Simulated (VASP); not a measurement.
# BaH2 (P3m1) in VASP: further runs

BaH2 is run at these levels: PBE; tasks: relaxation of cell and atoms, single point.

Everything below comes from runs of VASP 6.6.1. Logs are shortened: lines on timing, memory, paths and dates and some standing lists are left out, and cuts for length are marked.

## (1) The cell of the first run

It takes space group P3m1 (No. 156, trigonal). The conventional cell has a = 3.108 Å, b = 3.108 Å, c = 5.170 Å, α = 90.00°, β = 90.00°, γ = 120.00°. Within 2.9 Å of Ba (site symmetry 3m) lie 6 H at 2.22 to 2.25 Å. Within 3.3 Å of H (site symmetry 3m) lie 3 Ba at 2.25 Å and 12 H at 3.07 to 3.22 Å. H (site symmetry 3m) has 3 Ba at 2.22 Å within 2.9 Å.

The cell was generated, and may not be a known phase.

## (2) Relaxation of cell and atoms, PBE

INCAR reads:

```
PREC = Accurate
ENCUT = 500
EDIFF = 1E-7
ISMEAR = 0
SIGMA = 0.1
LREAL = F
LASPH = T
NELM = 120
ALGO = Normal
ISIF = 3
LWAVE = F
LCHARG = F
GGA = PE
IBRION = 2
NSW = 90
EDIFFG = -0.04
GGA_COMPAT = F
NELMIN = 4
```

KPOINTS reads:

```
regular mesh
0
Gamma
  6 6 4
```

POSCAR reads:

```
BaH2
1.0
    3.1084502100      0.0000000000      0.0000000000
   -1.5542251000      2.6919968500      0.0000000000
    0.0000000000      0.0000000000      5.1697603500
Ba H
1 2
Direct
    0.3333333300      0.6666666700      0.0247354500
    0.6666666700      0.3333333300      0.2886954500
    0.0000000000      0.0000000000      0.7705680700
```

Potentials or basis: VASP PAW PBE potentials, release 64 (Ba_sv, H).

On the command line:

```sh
$ cat potpaw_PBE.64/Ba_sv/POTCAR potpaw_PBE.64/H/POTCAR > POTCAR
$ mpirun -np 1 vasp_std > vasp.out
```

OUTCAR:

```text
PREC = Accurate
   ENCUT = 500
   EDIFF = 1E-7
   ISMEAR = 0
   LREAL = F
   LASPH = T
   NELM = 120
   ISIF = 3
   GGA = PE
   IBRION = 2
   NSW = 90
   EDIFFG = -0.04
   NELMIN = 4

 ion  position               nearest neighbor table
   1  0.333  0.667  0.025-   3 2.22   3 2.22   3 2.22   2 2.25   2 2.25   2 2.25
   2  0.667  0.333  0.289-   1 2.25   1 2.25   1 2.25
   3  0.000  0.000  0.771-   1 2.22   1 2.22   1 2.22

  LATTYP: Found a hexagonal cell.
 ALAT       =     3.1084502100
 C/A-ratio  =     1.6631311428

  Lattice vectors:

 A1 = (   3.1084502100,   0.0000000000,   0.0000000000)
 A2 = (  -1.5542251000,   2.6919968500,   0.0000000000)
 A3 = (   0.0000000000,   0.0000000000,   5.1697603500)

Analysis of symmetry for initial positions (statically):
=====================================================================
 Subroutine PRICEL returns:
 Original cell was already a primitive cell.

 Routine SETGRP: Setting up the symmetry group for a
 hexagonal supercell.

 Subroutine GETGRP returns: Found  6 space group operations
 (whereof  6 operations were pure point group operations)
 out of a pool of 24 trial point group operations.

The static configuration has the point symmetry C_3v.

Analysis of symmetry for dynamics (positions and initial velocities):
=====================================================================
 Subroutine PRICEL returns:
 Original cell was already a primitive cell.

 Routine SETGRP: Setting up the symmetry group for a
 hexagonal supercell.

 Subroutine GETGRP returns: Found  6 space group operations
 (whereof  6 operations were pure point group operations)
 out of a pool of 24 trial point group operations.

The dynamic configuration has the point symmetry C_3v.

 Subroutine INISYM returns: Found  6 space group operations
 (whereof  6 operations are pure point group operations),
 and found     1 'primitive' translations

----------------------------------------------------------------------------------------

                                     Primitive cell

  volume of cell :      43.2602

  direct lattice vectors                    reciprocal lattice vectors
     3.108450210  0.000000000  0.000000000     0.321703721  0.185735729  0.000000000
    -1.554225100  2.691996850  0.000000000     0.000000000  0.371471460  0.000000000
     0.000000000  0.000000000  5.169760350     0.000000000  0.000000000  0.193432564

  length of vectors
     3.108450210  3.108450209  5.169760350     0.371471460  0.371471460  0.193432564

  position of ions in fractional coordinates (direct lattice)
     0.333333330  0.666666670  0.024735450
     0.666666670  0.333333330  0.288695450
     0.000000000  0.000000000  0.770568070
[... 69 lines left out ...]
   ISTART =      0    job   : 0-new  1-cont  2-samecut
   ICHARG =      2    charge: 1-file 2-atom 10-const
   ISPIN  =      1    spin polarized calculation?
   LNONCOLLINEAR =      F non collinear calculations
   LSORBIT =      F    spin-orbit coupling
   LASPH  =      T    aspherical Exc in radial PAW
   ENCUT  =  500.0 eV  36.75 Ry    6.06 a.u.   5.67  5.67  9.43*2*pi/ulx,y,z
   NELM   =    120;   NELMIN=  4; NELMDL= -5     # of ELM steps
   EDIFF  = 0.1E-06   stopping-criterion for ELM
   LREAL  =      F    real-space projection
   EDIFFG = -.4E-01   stopping-criterion for IOM
   NSW    =     90    number of steps for IOM
   IBRION =      2    ionic relax: 0-MD 1-quasi-New 2-CG
   NFREE  =      1    steps in history (QN), initial steepest desc. (CG)
   ISIF   =      3    stress and relaxation
   ISYM   =      2    0-nonsym 1-usesym 2-fastsym
   POTIM  = 0.5000    time-step for ionic-motion
   TEBEG  =    0.0;   TEEND  =   0.0 temperature during run
   PSTRESS=    0.0 pullay stress
   NELECT =      12.0000    total number of electrons
   NUPDOWN=      -1.0000    fix difference up-down
   EMIN   =  10.00;   EMAX   =-10.00  energy-range for DOS
   EFERMI =   0.00;   METHOD = LEGACY
   ISMEAR =     0;   SIGMA  =   0.10  broadening in eV -4-tet -1-fermi 0-gaus
   EFERMI_NEDOS =   21; number of points for ismear=-14 and -15
   IALGO  =     38    algorithm
   IMIX   =      4    mixing-type and parameters
     AMIX     =   0.40;   BMIX     =  1.00
     AMIX_MAG =   1.60;   BMIX_MAG =  1.00
  volume/ion in A,a.u.               =      14.42        97.31
  Fermi-wavevector in a.u.,A,eV,Ry     =   1.067675  2.017613 15.509679  1.139929
  Thomas-Fermi vector in A             =   2.203299
   LORBIT       =      0    0 simple, 1 ext, 2 COOP (PROOUT), +10 PAW based schemes
   GGA     = PE    functional components
   LHFCALC =     F    Hartree Fock is set to
   AEXX    =    0.0000 exact exchange contribution
   IVDW    =     0    specifies the selected vdW correction
   LEPSILON=     F    determine dielectric tensor
   LRPA    =     F    only Hartree local field effects (RPA)
 conjugate gradient relaxation of ions
 non-spin polarized calculation
 Gauss-broadening in eV      SIGMA  =   0.10
  energy-cutoff  :      500.00
  volume of cell :       43.26
 maximum number of plane-waves:      1112
 NGX is ok and might be reduce to    24
   NGX = 11   NGY = 11   NGZ = 19

--------------------------------------- Ionic step        1  -------------------------------------------

 number of electron      12.0000003 magnetization

 Free energy of the ion-electron system (eV)
  ---------------------------------------------------
  ext. energy  EPLUGINS =         0.00000000
  ---------------------------------------------------
  free energy    TOTEN  =        -5.90683196 eV

  energy without entropy =       -5.90479488  energy(sigma->0) =       -5.90581342

 E-fermi :   1.7465     XC(G=0):  -8.9511

 val. band max:        1.7308531902   @ k =   0.5000   0.0000   0.0000
 cond. band min:       2.0432886692   @ k =   0.0000   0.3333   0.2500
 fundamental gap:      0.3124354790
 Fermi energy:         1.7465226003
[... 726 lines left out ...]
 k-point    24 :       0.3333    0.3333    0.5000
  band No.  band energies     occupation
      1     -28.0412      2.00000
      2     -13.4717      2.00000
      3     -13.4689      2.00000
      4     -13.1792      2.00000
      5      -1.8445      2.00000
      6      -1.8106      2.00000
      7       2.1918      0.00000
      8       2.2009      0.00000
      9       4.8324      0.00000
     10       6.0884      0.00000

[... ionic steps 4 to 9 ...]

--------------------------------------- Ionic step       10  -------------------------------------------

 number of electron      11.9999993 magnetization

------------------------ aborting loop because EDIFF is reached ----------------------------------------
[... 69 lines left out ...]
--------------------------------------- Ionic step       12  -------------------------------------------

 number of electron      11.9999996 magnetization

 Free energy of the ion-electron system (eV)
  ---------------------------------------------------
  ext. energy  EPLUGINS =         0.00000000
  ---------------------------------------------------
  free energy    TOTEN  =        -9.41022736 eV

  energy without entropy =       -9.41022736  energy(sigma->0) =       -9.41022736

 E-fermi :   0.7465     XC(G=0):  -7.4727

 val. band max:        0.2625894544   @ k =   0.0000   0.0000   0.0000
 cond. band min:       1.5590213816   @ k =   0.5000   0.0000   0.5000
 fundamental gap:      1.2964319272
 Fermi energy:         0.7464759821
[... 340 lines left out ...]
  FREE ENERGIE OF THE ION-ELECTRON SYSTEM (eV)
  ---------------------------------------------------
  free  energy   TOTEN  =        -9.4102273598 eV

  energy  without entropy=       -9.4102273598  energy(sigma->0) =       -9.41022736

 reached required accuracy - stopping structural energy minimisation
```

Wall time 1.8 min (1 thread of Intel Xeon 8481C, shared host); peak memory 0.17 GiB.

Results:

* Free energy: -9.4102 eV
* Relaxed volume: 22.44 Å³/atom
* Relaxed cell: a = 4.242 Å, b = 4.242 Å, c = 4.320 Å, α = 90.00°, β = 90.00°, γ = 120.00°
* Space group after relaxing (to 0.1 Å): P-3m1 (No. 164)
* Energy gained by relaxing: 1167.8 meV/atom
* Ionic steps: 12
* Pressure after relaxing: 0.0 GPa
* Largest force after relaxing: 0.022 eV/Å
* Band gap on the k mesh: 1.30 eV (least direct gap 1.49 eV)

Forces in eV/Å, atoms in the order of the input:
```
Ba   0.000  0.000 -0.007
H    0.000  0.000  0.022
H    0.000  0.000 -0.015
```

The path:
```csv
step,energy change (eV),largest force (eV/Å),pressure (GPa),volume (Å³)
1,0.0000,1.5043,31.83,43.26
2,-2.5799,0.4602,5.72,63.54
3,-2.8750,0.8314,0.38,74.31
4,-2.8902,0.9101,-0.82,78.10
5,-3.1577,0.7038,-1.26,78.11
6,-3.3935,0.3846,-2.20,77.22
7,-3.4123,0.3040,-2.49,76.76
8,-3.4939,0.1036,-0.58,69.93
9,-3.4987,0.0392,0.11,68.07
10,-3.4987,0.0330,0.17,67.90
11,-3.5019,0.0121,0.10,67.66
12,-3.5034,0.0215,-0.01,67.33
```

Final structure:
```
CELL_PARAMETERS angstrom
4.24186 0.00000 0.00000
-2.12093 3.67356 0.00000
0.00000 0.00000 4.32049
ATOMIC_POSITIONS crystal
Ba 0.33333 0.66667 0.02599
H 0.66667 0.33333 0.27014
H 0.00000 0.00000 0.78787
```

Caveat: the volume moved by over 15 % at a fixed basis, so the end points are rough; spin-orbit coupling is left out, which moves the levels of the heavy elements. A k mesh can miss the band edges.

## (3) Single point, PBE

INCAR reads:

```
SYSTEM = BaH2
PREC = Accurate ; ENCUT = 500
EDIFF = 1E-6 ; ISMEAR = 0
SIGMA = 0.1 ; LREAL = .FALSE.
LASPH = .TRUE. ; NELM = 120
ALGO = Normal ; ISIF = 2
LWAVE = .FALSE. ; LCHARG = .FALSE.
GGA = PE ; NBANDS = 13
GGA_COMPAT = .FALSE.
```

KPOINTS reads:

```
Automatic mesh
0
G
  6 6 4
  0 0 0
```

POSCAR is that of step 2.

Potentials or basis: VASP PAW PBE potentials, release 64 (Ba_sv, H).

On the command line:

```sh
$ cat potpaw_PBE.64/Ba_sv/POTCAR potpaw_PBE.64/H/POTCAR > POTCAR
$ mpirun -np 1 vasp_std > vasp.out
```

Wall time 21 s (1 thread of Intel Xeon (Emerald Rapids), shared host); peak memory 0.16 GiB.

It converged, with:

```yaml
Free_energy: -5.9068 eV
Pressure: 31.8 GPa
Largest_force: 1.504 eV/Å
Band_gap_on_the_k_mesh: zero (bands 6 and 7 overlap by 0.79 eV)
```

Forces in eV/Å, atoms in the order of the input:
```
Ba   0.000  0.000  0.050
H    0.000  0.000  1.455
H    0.000  0.000 -1.504
```

Stress tensor (GPa, compression positive):
```
41.19  0.00  0.00
 0.00 41.19  0.00
 0.00  0.00 13.09
```

Levels at points of the mesh, in eV from the Fermi level:
| k point | band 2 | band 3 | band 4 | band 5 | band 6 | band 7 | band 8 | band 9 | band 10 | band 11 |
| --- | --- | --- | --- | --- | --- | --- | --- | --- | --- | --- |
| (0.00, 0.00, 0.00) | -13.68 | -10.33 | -10.33 | -3.70 | 0.78 | 0.98 | 3.68 | 3.68 | 9.27 | 9.27 |
| (0.50, 0.00, 0.00) | -16.04 | -12.04 | -11.70 | -4.10 | -0.34 | -0.02 | 3.42 | 6.68 | 7.54 | 11.14 |
| (0.00, 0.00, 0.50) | -13.78 | -10.33 | -10.33 | -2.28 | -0.92 | 1.71 | 3.70 | 3.70 | 6.46 | 9.12 |
| (0.50, 0.00, 0.50) | -16.03 | -12.09 | -11.70 | -4.35 | -0.55 | 0.55 | 5.54 | 6.41 | 7.21 | 9.02 |

Caveat: the k points lie up to 0.39 Å⁻¹ apart, too coarse for converged energies and pressures of a metal; spin-orbit coupling is left out, which moves the levels of the heavy elements; forces of over 1 eV/Å act on the atoms, so gaps and moduli don't describe the material at rest.

The gap in the log of VASP goes by the Fermi energy; the results here count the filled bands.